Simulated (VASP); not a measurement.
Crystal: TlCl.

```
Tl Cl
1.0
     0.00000    3.21636    3.21636
     3.21636    0.00000    3.21636
     3.21636    3.21636    0.00000
Tl Cl
1 1
Direct
  0.00000 0.00000 0.00000
  0.50000 0.50000 0.50000
```

Base run:

```yaml
Program: VASP 6.6.1
Functional: PBEsol
Potentials_or_basis: VASP PAW PBE potentials, release 64 (Tl_d, Cl)
Cutoff: 520 eV
k_mesh: 6 × 6 × 6
Occupations: gaussian, width 0.01 eV
Spin: no spin polarisation
```

Its results: band gap on the k mesh 2.27 eV; pressure -1.0 GPa.

Question: The run is repeated on the same cell with these changes: functional from PBEsol to HSE06; k mesh from 6 × 6 × 6 to 4 × 4 × 4. What comes out?

Answer: Band gap on the k mesh 3.17 eV; pressure 0.8 GPa.

Several settings changed at once.

Caveats: some runs use coarse meshes; the PAW data sets were made with another functional, which shifts forces and pressure a little; spin-orbit coupling is left out, which moves the levels of the heavy elements.

A k mesh can miss the band edges.

Wall-clock times with 2 atoms in the input: PBEsol single point, 37 s; HSE06 single point, 20 min. They ran on one MPI rank of AMD EPYC 7R43 (Zen 3). Launch command: `mpirun -np 1 vasp_std > vasp.out`. Each time covers all that its run computed. The hosts were shared, so the times are rough.
